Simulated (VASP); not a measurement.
# Ba4Er (I-43m) in VASP: relaxation of cell and atoms with PBE

Aim: the relaxation of cell and atoms of Ba4Er with PBE.

All numbers are computed with VASP 6.6.1; they aren't measurements. Logs are shortened: lines on timing, memory, paths and dates and some standing lists are left out, and cuts for length are marked.

### Step 1. The cell of the first run

It takes space group I-43m (No. 217, cubic). The conventional cell has a = 7.572 Å, b = 7.572 Å, c = 7.572 Å, α = 90.00°, β = 90.00°, γ = 90.00°. Within 3.0 Å of Ba (site symmetry 3m) lie 1 Er at 2.29 Å. Er (site symmetry -43m) has 4 Ba at 2.29 Å within 3.0 Å.

The cell was generated, and may not be a known phase.

### Step 2. Relaxation of cell and atoms, PBE

Contents of INCAR:

```
PREC = Accurate
ENCUT = 500
EDIFF = 1E-7
ISMEAR = 0
SIGMA = 0.2
LREAL = False
LASPH = True
NELM = 200
ALGO = Normal
ISIF = 3
LWAVE = False
LCHARG = False
GGA = PE
IBRION = 2
NSW = 36
EDIFFG = -0.08
GGA_COMPAT = False
NELMIN = 4
LMAXMIX = 6
```

Contents of KPOINTS:

```
regular mesh
0
Gamma
  3 3 3
```

Contents of POSCAR:

```
Ba4Er
1.0
   -3.7862350700      3.7862350700      3.7862350700
    3.7862350700     -3.7862350700      3.7862350700
    3.7862350700      3.7862350700     -3.7862350700
Ba Er
4 1
Direct
    0.3495999900      0.3495999900      0.3495999900
    0.6504000100      0.0000000000      0.0000000000
    0.0000000000      0.0000000000      0.6504000100
    0.0000000000      0.6504000100      0.0000000000
    0.0000000000      0.0000000000      0.0000000000
```

Potentials or basis: VASP PAW PBE potentials, release 64 (Ba_sv, Er_3), 4f in core.

The run is started by

```
cat potpaw_PBE.64/Ba_sv/POTCAR potpaw_PBE.64/Er_3/POTCAR > POTCAR
mpirun -np 1 vasp_std > vasp.out
```

OUTCAR:

```text
PREC = Accurate
   ENCUT = 500
   EDIFF = 1E-7
   ISMEAR = 0
   LREAL = False
   LASPH = True
   NELM = 200
   ISIF = 3
   GGA = PE
   IBRION = 2
   NSW = 36
   EDIFFG = -0.08
   NELMIN = 4

 ion  position               nearest neighbor table
   1  0.350  0.350  0.350-   5 2.29   3 3.74   4 3.74   2 3.74   3 4.11   4 4.11   3 4.11   4 4.11
                             2 4.11   2 4.11   5 4.27
   2  0.650  0.000  0.000-   5 2.29   3 3.74   4 3.74   1 3.74   4 4.11   3 4.11   1 4.11   1 4.11
                             3 4.11   4 4.11   5 4.27
   3  0.000  0.000  0.650-   5 2.29   2 3.74   4 3.74   1 3.74   4 4.11   2 4.11   1 4.11   2 4.11
                             4 4.11   1 4.11   5 4.27
   4  0.000  0.650  0.000-   5 2.29   2 3.74   3 3.74   1 3.74   2 4.11   3 4.11   1 4.11   2 4.11
                             3 4.11   1 4.11   5 4.27
   5  0.000  0.000  0.000-   1 2.29   2 2.29   3 2.29   4 2.29   4 4.27   3 4.27   2 4.27   1 4.27

  LATTYP: Found a body centered cubic cell.
 ALAT       =     7.5724701400

  Lattice vectors:

 A1 = (  -3.7862350700,   3.7862350700,   3.7862350700)
 A2 = (   3.7862350700,  -3.7862350700,   3.7862350700)
 A3 = (   3.7862350700,   3.7862350700,  -3.7862350700)

Analysis of symmetry for initial positions (statically):
=====================================================================
 Subroutine PRICEL returns:
 Original cell was already a primitive cell.

 Routine SETGRP: Setting up the symmetry group for a
 body centered cubic supercell.

 Subroutine GETGRP returns: Found 24 space group operations
 (whereof 24 operations were pure point group operations)
 out of a pool of 48 trial point group operations.

The static configuration has the point symmetry T_d .

Analysis of symmetry for dynamics (positions and initial velocities):
=====================================================================
 Subroutine PRICEL returns:
 Original cell was already a primitive cell.

 Routine SETGRP: Setting up the symmetry group for a
 body centered cubic supercell.

 Subroutine GETGRP returns: Found 24 space group operations
 (whereof 24 operations were pure point group operations)
 out of a pool of 48 trial point group operations.

The dynamic configuration has the point symmetry T_d .

 Subroutine INISYM returns: Found 24 space group operations
 (whereof 24 operations are pure point group operations),
 and found     1 'primitive' translations

[... 83 lines left out ...]
   IBRION =      2    ionic relax: 0-MD 1-quasi-New 2-CG
   NFREE  =      1    steps in history (QN), initial steepest desc. (CG)
   ISIF   =      3    stress and relaxation
   ISYM   =      2    0-nonsym 1-usesym 2-fastsym
   POTIM  = 0.5000    time-step for ionic-motion
   TEBEG  =    0.0;   TEEND  =   0.0 temperature during run
   PSTRESS=    0.0 pullay stress
   NELECT =      49.0000    total number of electrons
   NUPDOWN=      -1.0000    fix difference up-down
   EMIN   =  10.00;   EMAX   =-10.00  energy-range for DOS
   EFERMI =   0.00;   METHOD = LEGACY
   ISMEAR =     0;   SIGMA  =   0.20  broadening in eV -4-tet -1-fermi 0-gaus
   EFERMI_NEDOS =   21; number of points for ismear=-14 and -15
   IALGO  =     38    algorithm
   IMIX   =      4    mixing-type and parameters
     AMIX     =   0.40;   BMIX     =  1.00
     AMIX_MAG =   1.60;   BMIX_MAG =  1.00
  volume/ion in A,a.u.               =      43.42       293.03
  Fermi-wavevector in a.u.,A,eV,Ry     =   0.996734  1.883554 13.517099  0.993479
  Thomas-Fermi vector in A             =   2.128843
   LORBIT       =      0    0 simple, 1 ext, 2 COOP (PROOUT), +10 PAW based schemes
   GGA     = PE    functional components
   LHFCALC =     F    Hartree Fock is set to
   AEXX    =    0.0000 exact exchange contribution
   IVDW    =     0    specifies the selected vdW correction
   LEPSILON=     F    determine dielectric tensor
   LRPA    =     F    only Hartree local field effects (RPA)
 conjugate gradient relaxation of ions
 non-spin polarized calculation
 Gauss-broadening in eV      SIGMA  =   0.20
  energy-cutoff  :      500.00
  volume of cell :      217.11
 maximum number of plane-waves:      5526
   NGX = 23   NGY = 23   NGZ = 23

--------------------------------------- Ionic step        1  -------------------------------------------

 number of electron      49.0000002 magnetization

 Free energy of the ion-electron system (eV)
  ---------------------------------------------------
  ext. energy  EPLUGINS =         0.00000000
  ---------------------------------------------------
  free energy    TOTEN  =         2.06622887 eV

  energy without entropy =        2.23331563  energy(sigma->0) =        2.14977225

------------------------ aborting loop because EDIFF is reached ----------------------------------------

  FORCE on cell =-STRESS in cart. coord.  units (eV):
  Direction    XX          YY          ZZ          XY          YZ          ZX
  --------------------------------------------------------------------------------------
  -------------------------------------------------------------------------------------
  Total       32.9596979     32.9596979     32.9596979      0.0000000      0.0000000     -0.0000000
  in kB      243.2266131    243.2266131    243.2266131      0.0000000      0.0000000     -0.0000000
  external PRESSURE =     243.2266131 kB  Pullay stress =       0.0000000 kB
[... 98 lines left out ...]
  FREE ENERGIE OF THE ION-ELECTRON SYSTEM (eV)
  ---------------------------------------------------
  free  energy   TOTEN  =        -8.3047709788 eV

  energy  without entropy=       -8.0564065414  energy(sigma->0) =       -8.18058876

[... ionic steps 4 to 11 ...]

--------------------------------------- Ionic step       12  -------------------------------------------

 number of electron      48.9999995 magnetization

------------------------ aborting loop because EDIFF is reached ----------------------------------------
[... 73 lines left out ...]
--------------------------------------- Ionic step       14  -------------------------------------------

 number of electron      48.9999993 magnetization

 Free energy of the ion-electron system (eV)
  ---------------------------------------------------
  ext. energy  EPLUGINS =         0.00000000
  ---------------------------------------------------
  free energy    TOTEN  =        -9.84361842 eV

  energy without entropy =       -9.60819234  energy(sigma->0) =       -9.72590538

 E-fermi :   1.2040     XC(G=0):  -7.1950

 val. band max:        1.1391507801   @ k =   0.3333   0.0000   0.0000
 cond. band min:       1.2285330620   @ k =   0.3333   0.3333   0.0000
 fundamental gap:      0.0893822819
 Fermi energy:         1.2039712363

 k-point     1 :       0.0000    0.0000    0.0000
  band No.  band energies     occupation
      1     -27.6748      2.00000
      2     -27.6328      2.00000
      3     -27.6328      2.00000
      4     -27.6328      2.00000
      5     -24.1797      2.00000
      6     -24.1797      2.00000
[... 149 lines left out ...]
  FREE ENERGIE OF THE ION-ELECTRON SYSTEM (eV)
  ---------------------------------------------------
  free  energy   TOTEN  =        -9.8436184207 eV

  energy  without entropy=       -9.6081923382  energy(sigma->0) =       -9.72590538

 reached required accuracy - stopping structural energy minimisation
```

OSZICAR:

```text
N       E                     dE             d eps       ncg     rms          rms(c)
DAV:   1     0.441229902698E+03    0.44123E+03   -0.20990E+04   350   0.144E+03
DAV:   2     0.112699122466E+02   -0.42996E+03   -0.42047E+03   440   0.395E+02
DAV:   3    -0.135676168703E+02   -0.24838E+02   -0.24553E+02   384   0.107E+02
[... 208 lines left out ...]
DAV:   9    -0.984361847385E+01   -0.69823E-06   -0.16618E-05   344   0.106E-02    0.235E-03
DAV:  10    -0.984361813804E+01    0.33581E-06   -0.52163E-06   276   0.517E-03    0.953E-04
DAV:  11    -0.984361828328E+01   -0.14523E-06   -0.35934E-06   200   0.242E-03    0.326E-04
DAV:  12    -0.984361833597E+01   -0.52689E-07   -0.10346E-06   151   0.216E-03    0.128E-04
DAV:  13    -0.984361842065E+01   -0.84684E-07   -0.46792E-07   176   0.143E-03
  14 F= -.98436184E+01 E0= -.97259054E+01  d E =-.631515E+00
```

CONTCAR:

```text
Ba4Er
   1.00000000000000
    -4.3108891642109644    4.3108891642109644    4.3108891642109644
     4.3108891642109644   -4.3108891642109644    4.3108891642109644
     4.3108891642109644    4.3108891642109644   -4.3108891642109644
  Ba              Er
     4     1
Direct
     0.5024965266390278    0.5024965266390279    0.5024965266390279
     0.4975034733609723    0.0000000000000000    0.0000000000000000
     0.0000000000000000    0.0000000000000000    0.4975034733609723
     0.0000000000000000    0.4975034733609723    0.0000000000000000
     0.0000000000000000    0.0000000000000000    0.0000000000000000

  0.00000000E+00  0.00000000E+00  0.00000000E+00
  0.00000000E+00  0.00000000E+00  0.00000000E+00
  0.00000000E+00  0.00000000E+00  0.00000000E+00
  0.00000000E+00  0.00000000E+00  0.00000000E+00
  0.00000000E+00  0.00000000E+00  0.00000000E+00
```

It took 5.8 min on 1 thread of AMD EPYC 9R45 (Zen 5), shared host; peak memory 0.31 GiB.

What came out:

```
Free energy                           : -9.8436 eV
Relaxed volume                        : 64.09 Å³/atom
Relaxed cell                          : a = 7.467 Å, b = 7.467 Å, c = 7.467 Å, α = 109.47°, β = 109.47°, γ = 109.47°
Space group after relaxing (to 0.1 Å) : Im-3m (No. 229)
Energy gained by relaxing             : 2382.0 meV/atom
Ionic steps                           : 14
Pressure after relaxing               : 0.1 GPa
Largest force after relaxing          : 0.025 eV/Å
Band gap on the k mesh                : zero (an odd number of electrons rules out a gap without spin polarisation)
```

Forces in eV/Å, atoms in the order of the input:
```
Ba  -0.014 -0.014 -0.014
Ba  -0.014  0.014  0.014
Ba   0.014  0.014 -0.014
Ba   0.014 -0.014  0.014
Er   0.000  0.000  0.000
```

Step by step:
| step | energy change (eV) | largest force (eV/Å) | pressure (GPa) | volume (Å³) |
| --- | --- | --- | --- | --- |
| 1 | 0.0000 | 10.7221 | 24.32 | 217.11 |
| 2 | -10.2253 | 0.3655 | -1.43 | 497.10 |
| 3 | -10.3710 | 1.1233 | 0.19 | 353.11 |
| 4 | -10.6104 | 0.6939 | -0.82 | 412.49 |
| 5 | -10.6097 | 0.7566 | -0.68 | 401.80 |
| 6 | -10.6050 | 0.7845 | -0.62 | 397.34 |
| 7 | -10.7731 | 0.7825 | -0.49 | 381.15 |
| 8 | -11.1628 | 0.7493 | 0.11 | 335.22 |
| 9 | -11.0716 | 0.5490 | 3.01 | 254.73 |
| 10 | -11.2783 | 0.7016 | 1.07 | 297.03 |
| 11 | -11.4549 | 0.5740 | 0.88 | 300.20 |
| 12 | -11.7999 | 0.2631 | 0.41 | 309.85 |
| 13 | -11.8146 | 0.2455 | -0.12 | 329.76 |
| 14 | -11.9098 | 0.0248 | 0.06 | 320.45 |

Final structure:
```
CELL_PARAMETERS angstrom
-4.31089 4.31089 4.31089
4.31089 -4.31089 4.31089
4.31089 4.31089 -4.31089
ATOMIC_POSITIONS crystal
Ba 0.50250 0.50250 0.50250
Ba 0.49750 0.00000 0.00000
Ba 0.00000 0.00000 0.49750
Ba 0.00000 0.49750 0.00000
Er 0.00000 0.00000 0.00000
```

Levels at points of the mesh, in eV from the Fermi level:
```tsv
k point	band 23	band 24	band 25	band 26	band 27	band 28
(0.00, 0.00, 0.00)	-0.85	-0.34	-0.34	-0.34	0.18	0.18
```

Caveat: the k points lie up to 0.34 Å⁻¹ apart in the final cell, too coarse for converged energies and pressures of a metal; the volume moved by over 15 % at a fixed basis, so the end points are rough; spin-orbit coupling is left out, which moves the levels of the heavy elements; the 4f electrons are frozen in the core, so they carry no moment and show no levels.

The gap in the log of VASP goes by the Fermi energy; the results here count the filled bands.